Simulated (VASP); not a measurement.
# Mg (P6_3/mmc) in VASP: further runs

The runs below take Mg through single point, with r2SCAN.

Program: VASP 6.6.1. These are calculated values, not measurements. Logs are shortened: lines on timing, memory, paths and dates and some standing lists are left out, and cuts for length are marked.

### Step 1. The cell of the first run

It takes space group P6_3/mmc (No. 194, hexagonal). Conventional cell: a = 3.179 Å, b = 3.179 Å, c = 5.157 Å, α = 90.00°, β = 90.00°, γ = 120.00°. Within 4.2 Å of Mg (site symmetry -6m2) lie 12 Mg at 3.17 to 3.18 Å.

### Step 2. Single point, r2SCAN

POSCAR

```
Mg
1.0
    3.1792646675      0.0000000000      0.0000000000
   -1.5896323337      2.7533239674      0.0000000000
    0.0000000000      0.0000000000      5.1568903974
Mg
2
Direct
    0.3333333333      0.6666666667      0.2500000000
    0.6666666667      0.3333333333      0.7500000000
```

INCAR.step1

```
PREC = Accurate
ENCUT = 520
ISMEAR = 0
SIGMA = 0.3
LREAL = F
LASPH = T
NELM = 100
NBANDS = 9
GGA = PE
ALGO = Normal
EDIFF = 1E-4
LWAVE = T
LCHARG = F
```

INCAR.step2

```
PREC = Accurate
ENCUT = 520
EDIFF = 1E-6
ISMEAR = 0
SIGMA = 0.3
LREAL = F
LASPH = T
NELM = 100
ALGO = Normal
ISIF = 2
LWAVE = F
LCHARG = F
METAGGA = R2SCAN
LMIXTAU = T
NBANDS = 9
ISTART = 1
```

KPOINTS

```
regular mesh
0
Gamma
  11 11 6
```

Potentials or basis: VASP PAW PBE potentials, release 64 (Mg).

The run is started by

```sh
> cat potpaw_PBE.64/Mg/POTCAR > POTCAR
> cp INCAR.step1 INCAR
> mpirun -np 1 vasp_std > vasp.out
> cp INCAR.step2 INCAR
> mpirun -np 1 vasp_std > vasp.out
```

OUTCAR:

```text
PREC = Accurate
   ENCUT = 520
   EDIFF = 1E-6
   ISMEAR = 0
   LREAL = F
   LASPH = T
   NELM = 100
   ISIF = 2
   METAGGA = R2SCAN
   ISTART = 1

 ion  position               nearest neighbor table
   1  0.333  0.667  0.250-   2 3.17   2 3.17   2 3.17   2 3.17   2 3.17   2 3.17
   2  0.667  0.333  0.750-   1 3.17   1 3.17   1 3.17   1 3.17   1 3.17   1 3.17

  LATTYP: Found a hexagonal cell.
 ALAT       =     3.1792646675
 C/A-ratio  =     1.6220387218

  Lattice vectors:

 A1 = (   3.1792646675,   0.0000000000,   0.0000000000)
 A2 = (  -1.5896323337,   2.7533239674,   0.0000000000)
 A3 = (   0.0000000000,   0.0000000000,   5.1568903974)

Analysis of symmetry for initial positions (statically):
=====================================================================
 Subroutine PRICEL returns:
 Original cell was already a primitive cell.

 Routine SETGRP: Setting up the symmetry group for a
 hexagonal supercell.

 Subroutine GETGRP returns: Found 24 space group operations
 (whereof 12 operations were pure point group operations)
 out of a pool of 24 trial point group operations.

The static configuration has the point symmetry D_3d.
 The point group associated with its full space group is D_6h.

Analysis of symmetry for dynamics (positions and initial velocities):
=====================================================================
 Subroutine PRICEL returns:
 Original cell was already a primitive cell.

 Routine SETGRP: Setting up the symmetry group for a
 hexagonal supercell.

 Subroutine GETGRP returns: Found 24 space group operations
 (whereof 12 operations were pure point group operations)
 out of a pool of 24 trial point group operations.

The dynamic configuration has the point symmetry D_3d.
 The point group associated with its full space group is D_6h.

 Subroutine INISYM returns: Found 24 space group operations
 (whereof 12 operations are pure point group operations),
 and found     1 'primitive' translations

----------------------------------------------------------------------------------------

                                     Primitive cell

  volume of cell :      45.1411

  direct lattice vectors                    reciprocal lattice vectors
     3.179264668  0.000000000  0.000000000     0.314538142  0.181598681  0.000000000
    -1.589632334  2.753323967  0.000000000     0.000000000  0.363197361  0.000000000
     0.000000000  0.000000000  5.156890397     0.000000000  0.000000000  0.193915310

  length of vectors
     3.179264668  3.179264667  5.156890397     0.363197361  0.363197361  0.193915310

  position of ions in fractional coordinates (direct lattice)
     0.333333333  0.666666667  0.250000000
     0.666666667  0.333333333  0.750000000

  ion indices of the primitive-cell ions
   primitive index   ion index
                 1           1
                 2           2

----------------------------------------------------------------------------------------

 KPOINTS: regular mesh

Automatic generation of k-mesh.
 Grid dimensions read from file:
 generate k-points for:   11   11    6

 Generating k-lattice:

  Cartesian coordinates                     Fractional coordinates (reciprocal lattice)
     0.028594377  0.016508971  0.000000000     0.090909091  0.000000000  0.000000000
     0.000000000  0.033017942  0.000000000     0.000000000  0.090909091  0.000000000
     0.000000000  0.000000000  0.032319218     0.000000000  0.000000000  0.166666667

  Length of vectors
     0.033017942  0.033017942  0.032319218

  Shift w.r.t. Gamma in fractional coordinates (k-lattice)
     0.000000000  0.000000000  0.000000000

 Subroutine IBZKPT returns following result:
 ===========================================

 Found     64 irreducible k-points:

 Following reciprocal coordinates:
            Coordinates               Weight
  0.000000  0.000000  0.000000      1.000000
  0.090909 -0.000000  0.000000      6.000000
  0.181818 -0.000000  0.000000      6.000000
  0.272727 -0.000000  0.000000      6.000000
  0.363636 -0.000000  0.000000      6.000000
  0.454545 -0.000000  0.000000      6.000000
[... 16 lines left out ...]
  0.090909  0.090909  0.166667     12.000000
  0.181818  0.090909  0.166667     24.000000
 [... further k-points ...]
   k-points           NKPTS =     64   k-points in BZ     NKDIM =     64   number of bands    NBANDS=      9
   number of dos      NEDOS =    301   number of ions     NIONS =      2
   total plane-waves  NPLWV =  23040
   dimension x,y,z NGX =    24 NGY =   24 NGZ =   40
   dimension x,y,z NGXF=    48 NGYF=   48 NGZF=   80
   ions per type =               2
   NGX,Y,Z   is equivalent  to a cutoff of  12.55, 12.55, 12.90 a.u.
   NGXF,Y,Z  is equivalent  to a cutoff of  25.10, 25.10, 25.79 a.u.
 SYSTEM =  unknown system
   PREC   = accura    normal or accurate (medium, high low for compatibility)
   ISTART =      1    job   : 0-new  1-cont  2-samecut
   ICHARG =      0    charge: 1-file 2-atom 10-const
   ISPIN  =      1    spin polarized calculation?
   LNONCOLLINEAR =      F non collinear calculations
   LSORBIT =      F    spin-orbit coupling
   LASPH  =      T    aspherical Exc in radial PAW
   ENCUT  =  520.0 eV  38.22 Ry    6.18 a.u.   5.91  5.91  9.59*2*pi/ulx,y,z
   NELM   =    100;   NELMIN=  2; NELMDL=  0     # of ELM steps
   EDIFF  = 0.1E-05   stopping-criterion for ELM
   LREAL  =      F    real-space projection
   EDIFFG = 0.1E-04   stopping-criterion for IOM
   NSW    =      0    number of steps for IOM
   IBRION =     -1    ionic relax: 0-MD 1-quasi-New 2-CG
   NFREE  =      0    steps in history (QN), initial steepest desc. (CG)
   ISIF   =      2    stress and relaxation
   ISYM   =      2    0-nonsym 1-usesym 2-fastsym
   POTIM  = 0.5000    time-step for ionic-motion
   TEBEG  =    0.0;   TEEND  =   0.0 temperature during run
   PSTRESS=    0.0 pullay stress
   NELECT =       4.0000    total number of electrons
   NUPDOWN=      -1.0000    fix difference up-down
   EMIN   =  10.00;   EMAX   =-10.00  energy-range for DOS
   EFERMI =   0.00;   METHOD = LEGACY
   ISMEAR =     0;   SIGMA  =   0.30  broadening in eV -4-tet -1-fermi 0-gaus
   EFERMI_NEDOS =   21; number of points for ismear=-14 and -15
   IALGO  =     38    algorithm
   IMIX   =      4    mixing-type and parameters
     AMIX     =   0.40;   BMIX     =  1.00
     AMIX_MAG =   1.60;   BMIX_MAG =  1.00
  volume/ion in A,a.u.               =      22.57       152.31
  Fermi-wavevector in a.u.,A,eV,Ry     =   0.729857  1.379229  7.247696  0.532691
  Thomas-Fermi vector in A             =   1.821682
   LORBIT       =      0    0 simple, 1 ext, 2 COOP (PROOUT), +10 PAW based schemes
   METAGGA = R2SCAN    functional components
   LHFCALC =     F    Hartree Fock is set to
   AEXX    =    0.0000 exact exchange contribution
   IVDW    =     0    specifies the selected vdW correction
   LEPSILON=     F    determine dielectric tensor
   LRPA    =     F    only Hartree local field effects (RPA)
 non-spin polarized calculation
 Gauss-broadening in eV      SIGMA  =   0.30
  energy-cutoff  :      520.00
  volume of cell :       45.14
 maximum number of plane-waves:      1232
 NGX is ok and might be reduce to    24

 number of electron       4.0000000 magnetization

 Free energy of the ion-electron system (eV)
  ---------------------------------------------------
  ext. energy  EPLUGINS =         0.00000000
  ---------------------------------------------------
  free energy    TOTEN  =        -8.32452847 eV

  energy without entropy =       -8.30220157  energy(sigma->0) =       -8.31336502

 E-fermi :   2.7435     XC(G=0):  -9.0943

 val. band max:        2.6728443213   @ k =   0.1818   0.0909   0.0000
 cond. band min:       2.7475300188   @ k =   0.1818   0.1818   0.0000
 fundamental gap:      0.0746856975
 Fermi energy:         2.7435427492

 k-point     1 :       0.0000    0.0000    0.0000
  band No.  band energies     occupation
      1      -4.7292      2.00000
      2       0.8053      2.00000
      3       1.5496      2.00000
      4      14.5282      0.00000
      5      14.5282      0.00000
      6      14.7197      0.00000
      7      14.7197      0.00000
      8      15.4446      0.00000
      9      17.3518      0.00000

 k-point     2 :       0.0909   -0.0000    0.0000
  band No.  band energies     occupation
      1      -4.5542      2.00000
      2       0.9669      2.00000
      3       1.7158      2.00000
      4      11.8480      0.00000
      5      13.1681      0.00000
      6      14.0017      0.00000
      7      16.2846      0.00000
      8      16.4467      0.00000
      9      16.8693      0.00000

 k-point     3 :       0.1818   -0.0000    0.0000
  band No.  band energies     occupation
      1      -4.0308      2.00000
      2       1.4519      2.00000
      3       2.2041      1.98900
      4       8.9127      0.00000
      5      11.9989      0.00000
      6      12.5106      0.00000
      7      13.9453      0.00000
      8      15.3504      0.00000
      9      16.8326      0.00000

 k-point     4 :       0.2727   -0.0000    0.0000
  band No.  band energies     occupation
      1      -3.1647      2.00000
      2       2.2614      1.97698
      3       2.9559      0.31690
      4       6.2686      0.00000
      5      10.9095      0.00000
      6      11.1213      0.00000
      7      11.2140      0.00000
      8      13.6866      0.00000
      9      15.8441      0.00000
[... 205 lines left out ...]
 k-point    22 :       0.4545   -0.0000    0.1667
  band No.  band energies     occupation
      1      -0.2926      2.00000
      2       1.4910      2.00000
      3       3.6178      0.00004
      4       5.3366      0.00000
      5       7.3594      0.00000
      6       8.9122      0.00000
      7      10.3853      0.00000
      8      12.2987      0.00000
      9      13.7350      0.00000

 k-point    23 :       0.0909    0.0909    0.1667
  band No.  band energies     occupation
      1      -4.0380      2.00000
      2      -0.1289      2.00000
      3       3.7474      0.00000
      4      10.3829      0.00000
      5      10.8358      0.00000
      6      13.8399      0.00000
      7      14.1432      0.00000
      8      14.7635      0.00000
      9      16.2774      0.00000

 k-point    24 :       0.1818    0.0909    0.1667
  band No.  band energies     occupation
      1      -3.3445      2.00000
      2       0.5325      2.00000
      3       4.3433      0.00000
      4       7.7855      0.00000
      5       9.4851      0.00000
      6      11.4828      0.00000
      7      13.0705      0.00000
      8      14.5004      0.00000
      9      15.1599      0.00000

 [... further k-points ...]

------------------------ aborting loop because EDIFF is reached ----------------------------------------

  FORCE on cell =-STRESS in cart. coord.  units (eV):
  Direction    XX          YY          ZZ          XY          YZ          ZX
  --------------------------------------------------------------------------------------
  -------------------------------------------------------------------------------------
  Total       -0.0754657     -0.0754657     -0.0654886     -0.0000000      0.0000000      0.0000000
  in kB       -2.6784792     -2.6784792     -2.3243645     -0.0000000      0.0000000      0.0000000
  external PRESSURE =      -2.5604409 kB  Pullay stress =       0.0000000 kB

 VOLUME and BASIS-vectors are now :
 -----------------------------------------------------------------------------
  energy-cutoff  :      520.00
  volume of cell :       45.14
      direct lattice vectors                 reciprocal lattice vectors
     3.179264668  0.000000000  0.000000000     0.314538142  0.181598681  0.000000000
    -1.589632334  2.753323967  0.000000000     0.000000000  0.363197361  0.000000000
     0.000000000  0.000000000  5.156890397     0.000000000  0.000000000  0.193915310

 POSITION                                       TOTAL-FORCE (eV/Angst)
 -----------------------------------------------------------------------------------
     -0.00000      1.83555      1.28922         0.000000     -0.000000     -0.000000
      1.58963      0.91777      3.86767        -0.000000      0.000000      0.000000
 -----------------------------------------------------------------------------------
    total drift:                                0.000000     -0.000000      0.000000

  FREE ENERGIE OF THE ION-ELECTRON SYSTEM (eV)
  ---------------------------------------------------
  free  energy   TOTEN  =        -8.3245284651 eV

  energy  without entropy=       -8.3022015686  energy(sigma->0) =       -8.31336502
```

Run time: 33 s. Hardware: 1 thread of Intel Xeon 8481C, shared host; peak memory 0.18 GiB.

What came out:

```yaml
Free_energy: -8.3245 eV
Pressure: -0.3 GPa
Band_gap_on_the_k_mesh: zero (bands 2 and 3 overlap by 2.07 eV)
```

Levels at points of the mesh, in eV from the Fermi level:
| k point | band 1 | band 2 | band 3 | band 4 | band 5 | band 6 |
| --- | --- | --- | --- | --- | --- | --- |
| (0.00, 0.00, 0.00) | -7.47 | -1.94 | -1.19 | 11.78 | 11.78 | 11.98 |
| (0.00, 0.00, 0.50) | -5.97 | -5.97 | 5.45 | 5.45 | 12.55 | 12.55 |

Caveat: so wide a smearing shifts energies and pressures; the PAW data sets were made with another functional, which shifts forces and pressure a little.

### Step 3. Single point, r2SCAN

POSCAR is that of step 2.

INCAR.step1

```
SYSTEM = Mg
PREC = Accurate
ENCUT = 520
ISMEAR = 0
SIGMA = 0.01
LREAL = .FALSE.
LASPH = .TRUE.
NELM = 100
NBANDS = 9
GGA = PE
ALGO = Normal
EDIFF = 1E-4
LWAVE = .TRUE.
LCHARG = .FALSE.
```

INCAR.step2

```
SYSTEM = Mg
PREC = Accurate
ENCUT = 520
EDIFF = 1E-6
ISMEAR = 0
SIGMA = 0.01
LREAL = .FALSE.
LASPH = .TRUE.
NELM = 100
ALGO = Normal
ISIF = 2
LWAVE = .FALSE.
LCHARG = .FALSE.
METAGGA = R2SCAN
LMIXTAU = .TRUE.
NBANDS = 9
ISTART = 1
```

KPOINTS

```
Automatic mesh
0
G
  11 11 6
  0 0 0
```

Potentials or basis: VASP PAW PBE potentials, release 64 (Mg).

The run is started by

```sh
> cat potpaw_PBE.64/Mg/POTCAR > POTCAR
> cp INCAR.step1 INCAR
> mpirun -np 1 vasp_std > vasp.out
> cp INCAR.step2 INCAR
> mpirun -np 1 vasp_std > vasp.out
```

It took 36 s on 1 thread of Intel Xeon 8481C, shared host; peak memory 0.18 GiB.

The run converged. Its results:

```yaml
Free_energy: -8.3161 eV
Pressure: -0.2 GPa
Band_gap_on_the_k_mesh: zero (bands 2 and 3 overlap by 2.07 eV)
```

Levels at points of the mesh, in eV from the Fermi level:
```
           k point  band 1  band 2  band 3  band 4  band 5
(0.00, 0.00, 0.00)   -7.41   -1.88   -1.13   11.84   11.84
(0.00, 0.00, 0.50)   -5.92   -5.92    5.51    5.51   12.61
```

Caveat: the PAW data sets were made with another functional, which shifts forces and pressure a little.

The gap in the log of VASP goes by the Fermi energy; the results here count the filled bands.